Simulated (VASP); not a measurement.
# Ru (Im-3m) in VASP: single point with r2SCAN

Aim: the single point of Ru with r2SCAN.

Program: VASP 6.6.1. These are calculated values, not measurements. Logs are shortened: lines on timing, memory, paths and dates and some standing lists are left out, and cuts for length are marked.

**1. The cell of the first run**

Symmetry: Im-3m, No. 229, cubic system. The conventional cell has a = 3.018 Å, b = 3.018 Å, c = 3.018 Å, α = 90.00°, β = 90.00°, γ = 90.00°. Within 3.4 Å of Ru (site symmetry m-3m) lie 14 Ru at 2.61 to 3.02 Å.

This isn't the form of Ru at room conditions, which is hcp.

**2. Single point, r2SCAN**

Input file POSCAR:

```
Ru
1.0
   -1.5091995744      1.5091995744      1.5091995744
    1.5091995744     -1.5091995744      1.5091995744
    1.5091995744      1.5091995744     -1.5091995744
Ru
1
Direct
    0.0000000000      0.0000000000      0.0000000000
```

Input file INCAR.step1:

```
  PREC = Accurate
  ENCUT = 550
  ISMEAR = 0
  SIGMA = 0.1
  LREAL = F
  LASPH = T
  NELM = 120
  NBANDS = 13
  GGA = PE
  ALGO = Normal
  EDIFF = 1E-5
  LWAVE = T
  LCHARG = F
  GGA_COMPAT = F
```

Input file INCAR.step2:

```
  PREC = Accurate
  ENCUT = 550
  EDIFF = 1E-6
  ISMEAR = 0
  SIGMA = 0.1
  LREAL = F
  LASPH = T
  NELM = 120
  ALGO = Normal
  ISIF = 2
  LWAVE = F
  LCHARG = F
  METAGGA = R2SCAN
  LMIXTAU = T
  NBANDS = 13
  ISTART = 1
  GGA_COMPAT = F
```

Input file KPOINTS:

```
regular mesh
0
Gamma
  20 20 20
```

Potentials or basis: VASP PAW PBE potentials, release 64 (Ru_pv).

Started as:

```bash
$ cat potpaw_PBE.64/Ru_pv/POTCAR > POTCAR
$ cp INCAR.step1 INCAR
$ mpirun -np 1 vasp_std > vasp.out
$ cp INCAR.step2 INCAR
$ mpirun -np 1 vasp_std > vasp.out
```

OUTCAR:

```text
PREC = Accurate
   ENCUT = 550
   EDIFF = 1E-6
   ISMEAR = 0
   LREAL = F
   LASPH = T
   NELM = 120
   ISIF = 2
   METAGGA = R2SCAN
   ISTART = 1

 ion  position               nearest neighbor table
   1  0.000  0.000  0.000-

  LATTYP: Found a body centered cubic cell.
 ALAT       =     3.0183991488

  Lattice vectors:

 A1 = (  -1.5091995744,   1.5091995744,   1.5091995744)
 A2 = (   1.5091995744,  -1.5091995744,   1.5091995744)
 A3 = (   1.5091995744,   1.5091995744,  -1.5091995744)

Analysis of symmetry for initial positions (statically):
=====================================================================
 Subroutine PRICEL returns:
 Original cell was already a primitive cell.

 Routine SETGRP: Setting up the symmetry group for a
 body centered cubic supercell.

 Subroutine GETGRP returns: Found 48 space group operations
 (whereof 48 operations were pure point group operations)
 out of a pool of 48 trial point group operations.

The static configuration has the point symmetry O_h .

Analysis of symmetry for dynamics (positions and initial velocities):
=====================================================================
 Subroutine PRICEL returns:
 Original cell was already a primitive cell.

 Routine SETGRP: Setting up the symmetry group for a
 body centered cubic supercell.

 Subroutine GETGRP returns: Found 48 space group operations
 (whereof 48 operations were pure point group operations)
 out of a pool of 48 trial point group operations.

The dynamic configuration has the point symmetry O_h .

 Subroutine INISYM returns: Found 48 space group operations
 (whereof 48 operations are pure point group operations),
 and found     1 'primitive' translations

----------------------------------------------------------------------------------------

                                     Primitive cell

  volume of cell :      13.7499

  direct lattice vectors                    reciprocal lattice vectors
    -1.509199574  1.509199574  1.509199574     0.000000000  0.331301445  0.331301445
     1.509199574 -1.509199574  1.509199574     0.331301445  0.000000000  0.331301445
     1.509199574  1.509199574 -1.509199574     0.331301445  0.331301445  0.000000000

  length of vectors
     2.614010342  2.614010342  2.614010342     0.468530997  0.468530997  0.468530997

  position of ions in fractional coordinates (direct lattice)
[... 83 lines left out ...]
   ISIF   =      2    stress and relaxation
   ISYM   =      2    0-nonsym 1-usesym 2-fastsym
   POTIM  = 0.5000    time-step for ionic-motion
   TEBEG  =    0.0;   TEEND  =   0.0 temperature during run
   PSTRESS=    0.0 pullay stress
   NELECT =      14.0000    total number of electrons
   NUPDOWN=      -1.0000    fix difference up-down
   EMIN   =  10.00;   EMAX   =-10.00  energy-range for DOS
   EFERMI =   0.00;   METHOD = LEGACY
   ISMEAR =     0;   SIGMA  =   0.10  broadening in eV -4-tet -1-fermi 0-gaus
   EFERMI_NEDOS =   21; number of points for ismear=-14 and -15
   IALGO  =     38    algorithm
   IMIX   =      4    mixing-type and parameters
     AMIX     =   0.40;   BMIX     =  1.00
     AMIX_MAG =   1.60;   BMIX_MAG =  1.00
  volume/ion in A,a.u.               =      13.75        92.79
  Fermi-wavevector in a.u.,A,eV,Ry     =   1.646964  3.112311 36.905684  2.712491
  Thomas-Fermi vector in A             =   2.736503
   LORBIT       =      0    0 simple, 1 ext, 2 COOP (PROOUT), +10 PAW based schemes
   METAGGA = R2SCAN    functional components
   LHFCALC =     F    Hartree Fock is set to
   AEXX    =    0.0000 exact exchange contribution
   IVDW    =     0    specifies the selected vdW correction
   LEPSILON=     F    determine dielectric tensor
   LRPA    =     F    only Hartree local field effects (RPA)
 non-spin polarized calculation
 Gauss-broadening in eV      SIGMA  =   0.10
  energy-cutoff  :      550.00
  volume of cell :       13.75
 maximum number of plane-waves:       420
   NGX =  9   NGY =  9   NGZ =  9

 number of electron      13.9999995 magnetization

 Free energy of the ion-electron system (eV)
  ---------------------------------------------------
  ext. energy  EPLUGINS =         0.00000000
  ---------------------------------------------------
  free energy    TOTEN  =       -24.77303410 eV

  energy without entropy =      -24.76384988  energy(sigma->0) =      -24.76844199

 E-fermi :  12.6746     XC(G=0): -15.3006

 val. band max:       12.6696956882   @ k =   0.4000   0.0500   0.0000
 cond. band min:      12.6804574950   @ k =   0.2000   0.2000   0.1000
 fundamental gap:      0.0107618068
 Fermi energy:        12.6746079743

 k-point     1 :       0.0000    0.0000    0.0000
  band No.  band energies     occupation
      1     -31.2668      2.00000
      2     -31.2668      2.00000
      3     -31.2668      2.00000
      4       4.2220      2.00000
      5       9.6441      2.00000
      6       9.6441      2.00000
      7       9.6441      2.00000
      8      12.6027      1.69085
      9      12.6027      1.69085
     10      21.1127      0.00000
     11      30.6476      0.00000
     12      30.6476      0.00000
     13      30.6476      0.00000
[... 354 lines left out ...]
  band No.  band energies     occupation
      1     -32.0226      2.00000
      2     -31.5181      2.00000
      3     -31.3091      2.00000
      4       6.7663      2.00000
      5       8.4059      2.00000
      6       9.7853      2.00000
      7      12.0246      2.00000
      8      12.9966      0.00001
      9      13.5549      0.00000
     10      21.1126      0.00000
     11      28.4488      0.00000
     12      29.3182      0.00000
     13      34.5741      0.00000

 [... further k-points ...]

------------------------ aborting loop because EDIFF is reached ----------------------------------------

  FORCE on cell =-STRESS in cart. coord.  units (eV):
  Direction    XX          YY          ZZ          XY          YZ          ZX
  --------------------------------------------------------------------------------------
  -------------------------------------------------------------------------------------
  Total        0.4813443      0.4813443      0.4813443      0.0000000      0.0000000      0.0000000
  in kB       56.0875377     56.0875377     56.0875377      0.0000000      0.0000000      0.0000000
  external PRESSURE =      56.0875377 kB  Pullay stress =       0.0000000 kB

 VOLUME and BASIS-vectors are now :
 -----------------------------------------------------------------------------
  energy-cutoff  :      550.00
  volume of cell :       13.75
      direct lattice vectors                 reciprocal lattice vectors
    -1.509199574  1.509199574  1.509199574     0.000000000  0.331301445  0.331301445
     1.509199574 -1.509199574  1.509199574     0.331301445  0.000000000  0.331301445
     1.509199574  1.509199574 -1.509199574     0.331301445  0.331301445  0.000000000

 POSITION                                       TOTAL-FORCE (eV/Angst)
 -----------------------------------------------------------------------------------
      0.00000      0.00000      0.00000        -0.000000     -0.000000     -0.000000
 -----------------------------------------------------------------------------------
    total drift:                                0.000000     -0.000000      0.000000

  FREE ENERGIE OF THE ION-ELECTRON SYSTEM (eV)
  ---------------------------------------------------
  free  energy   TOTEN  =       -24.7730341007 eV

  energy  without entropy=      -24.7638498756  energy(sigma->0) =      -24.76844199
```

OSZICAR.step1:

```text
N       E                     dE             d eps       ncg     rms          rms(c)
DAV:   1     0.109508716019E+03    0.10951E+03   -0.87080E+03  6680   0.120E+03
DAV:   2    -0.792836761849E+01   -0.11744E+03   -0.11281E+03  7211   0.331E+02
DAV:   3    -0.918679845465E+01   -0.12584E+01   -0.12536E+01  7491   0.377E+01
DAV:   4    -0.919043796740E+01   -0.36395E-02   -0.36394E-02  7186   0.219E+00
DAV:   5    -0.919046211739E+01   -0.24150E-04   -0.24151E-04  7616   0.161E-01    0.130E+01
DAV:   6    -0.863721889156E+01    0.55324E+00   -0.93433E-01  6896   0.124E+01    0.414E+00
DAV:   7    -0.859822437070E+01    0.38995E-01   -0.73824E-02  7451   0.321E+00    0.125E+00
DAV:   8    -0.859476709107E+01    0.34573E-02   -0.58324E-03  6786   0.103E+00    0.154E-01
DAV:   9    -0.859456739226E+01    0.19970E-03   -0.18181E-04  7096   0.186E-01    0.216E-02
DAV:  10    -0.859456864046E+01   -0.12482E-05   -0.40946E-06  3958   0.266E-02
   1 F= -.85945686E+01 E0= -.85893937E+01  d E =-.103500E-01
```

Run time: 1.8 min. Hardware: 1 thread of Intel Xeon 8481C, shared host; peak memory 0.16 GiB.

What came out:

```
Free energy            : -24.7730 eV
Pressure               : 5.6 GPa
Band gap on the k mesh : zero (bands 7 and 8 overlap by 3.74 eV)
```

Caveat: the cell stands under pressure; an empty level that is flat over the whole mesh can mark a ghost state of the potentials, or a narrow d or f band; the PAW data sets were made with another functional, which shifts forces and pressure a little.
